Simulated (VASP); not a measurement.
Write the native input for VASP 6.6.1 that does the following.

| Item | Value |
| --- | --- |
| Task | relaxation of the atoms |
| Functional | PBE |
| Potentials or basis | VASP PAW PBE potentials, release 64 (Au) |
| Cutoff | 520 eV |
| k mesh | 12 × 9 × 1 |
| Occupations | fermi-dirac, width 0.05 eV |
| Spin | no spin polarisation |
| Dipole correction | yes |
| Further INCAR settings | ALGO = Normal; EDIFF = 1e-06; IBRION = 2; EDIFFG = -0.01; NSW = 32 |

The structure of Au lies in POSCAR:

```
Au
1.0
    2.9400990585      0.0000000000      0.0000000000
    0.0000000000      4.1579279633      0.0000000000
    0.0000000000      0.0000000000     21.8802000000
Au
5
Direct
    0.0000000000      0.0000000000      0.3697836719
    0.5000000000      0.5000000000      0.4291948294
    0.0000000000      0.0000000000      0.5000000000
    0.5000000000      0.5000000000      0.5708051708
    0.0000000000      0.0000000000      0.6302163279
```

The input as run:

INCAR

```
  PREC = Accurate
  ENCUT = 520
  EDIFF = 1E-6
  ISMEAR = -1
  SIGMA = 0.05
  LREAL = F
  LASPH = T
  NELM = 80
  ALGO = Normal
  ISIF = 2
  LWAVE = F
  LCHARG = F
  LDIPOL = T
  IDIPOL = 3
  DIPOL = 0.5 0.5 0.500
  GGA = PE
  IBRION = 2
  NSW = 32
  EDIFFG = -0.01
  KPAR = 4
```

KPOINTS

```
regular mesh
0
Gamma
  12 9 1
```

Potentials or basis: VASP PAW PBE potentials, release 64 (Au).

Run with:

```bash
$ cat potpaw_PBE.64/Au/POTCAR > POTCAR
$ mpirun -np 4 vasp_std > vasp.out
```

Results of the run:

```
Energy gained by relaxing    : 0.0 meV/atom
Ionic steps                  : 2
Largest force after relaxing : 0.006 eV/Å
Band gap on the k mesh       : zero (an odd number of electrons rules out a gap without spin polarisation)
```

Caveat: spin-orbit coupling is left out, which moves the levels of the heavy elements.

Wall time 2.6 min on 4 MPI ranks on Intel(R) Xeon(R) Platinum 8175M CPU @ 2.50GHz (Skylake/Cascade Lake), with other jobs on the host, peak memory 0.5 GiB a rank.
